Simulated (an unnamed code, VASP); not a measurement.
This is a calculation of Fe2Pt for VASP 6.6.1.

The input INCAR:

```
  ALGO = Normal
  EDIFF = 1E-6
  ENCUT = 690
  GGA = PE
  GGA_COMPAT = False
  ISIF = 2
  ISMEAR = -1
  ISPIN = 2
  LASPH = True
  LCHARG = False
  LMAXMIX = 4
  LORBIT = 11
  LREAL = False
  LWAVE = False
  MAGMOM = 0 3 3
  NBANDS = 36
  NELM = 200
  PREC = Accurate
  SIGMA = 0.05
```

KPOINTS

```
k-points
0
Gamma
  12 12 5
```

Contents of POSCAR:

```
Fe2Pt
1.0
    2.6520459703      0.0000000000      0.0000000000
   -1.3260229852      2.2967391823      0.0000000000
    0.0000000000      0.0000000000      6.3594506170
Pt Fe
1 2
Direct
    0.0000000000      0.0000000000      0.0000000000
    0.6666666667      0.3333333333      0.3554600000
    0.3333333333      0.6666666667      0.6445400000
```

Potentials or basis: VASP PAW PBE potentials, release 64 (Pt_sv_GW, Fe_sv).

Command:

```console
$ cat potpaw_PBE.64/Pt_sv_GW/POTCAR potpaw_PBE.64/Fe_sv/POTCAR > POTCAR
$ mpirun -np 1 vasp_std > vasp.out
```

Task: Translate it to the unnamed code. Potentials there: unnamed-code PAW.

Result: As run (the cutoff follows the program's own potentials):

The input input.yaml:

```yaml
crystal:
  lattice:
    - [2.6520459703, 0.0, 0.0]
    - [-1.3260229852, 2.2967391823, 0.0]
    - [0.0, 0.0, 6.359450617]
  atoms:
    - { symbol: Pt, position: [0.0, 0.0, 0.0] }
    - { symbol: Fe, position: [0.6666666667, 0.3333333333, 0.35546], spin: 3.0 }
    - { symbol: Fe, position: [0.3333333333, 0.6666666667, 0.64454], spin: 3.0 }
hamiltonian:
  xc: pbe
  pseudopotentials: { kind: paw }
magnetization:
  spin_polarized: true
kpoints:
  mp_grid: { grid: [12, 12, 5] }
scf:
  occupations: { method: fermi_dirac, width: 0.05 }
output:
  forces: true
  stress: true
  eigenvalues: true
```

Potentials or basis: unnamed-code PAW.

Launch:

```bash
$ dft run input.yaml --threads 2 --pin off --max-ram 5120MiB --backend cpu --events-out ev --progress --plain --runs-dir out
```

Both were run:

|  | VASP | unnamed code | unnamed code less VASP |
| --- | --- | --- | --- |
| gap on the k mesh at the Fermi level (eV) | none | none | - |
| pressure (GPa) | 10.7 | 11.7 | +0.99 |
| traceless stress, the component that is largest in VASP (GPa) | -9.67 | -9.59 | +0.079 |
| rms of the force components (eV/Å) | 0.352 | 0.355 | +0.0033 |
| net moment per atom (μB) | 1.89 | 1.89 | -0.002 |
| size of the moment on the site where the two differ most (μB) | 2.65 | 2.70 | +0.049 |

Site moments also hang on the region over which each program counts them. Atom by atom the forces differ by 0.003 eV/Å (rms over components). A gap of «none» marks a metal or a gap that the smearing closes.

Neither program's run includes spin-orbit coupling.

How long it took:

- unnamed code: 47 s of wall time on 2 threads of an Intel Xeon at 2.5 GHz (Skylake/Cascade Lake), started by `dft run input.yaml --threads 2 --pin off --max-ram 5120MiB --backend cpu --events-out ev --progress --plain --runs-dir out`.

Each time is that of a single run on a shared host, so it is rough. A run may also have computed things that aren't shown. The unnamed code was a development build. These times show the scale of the cost.
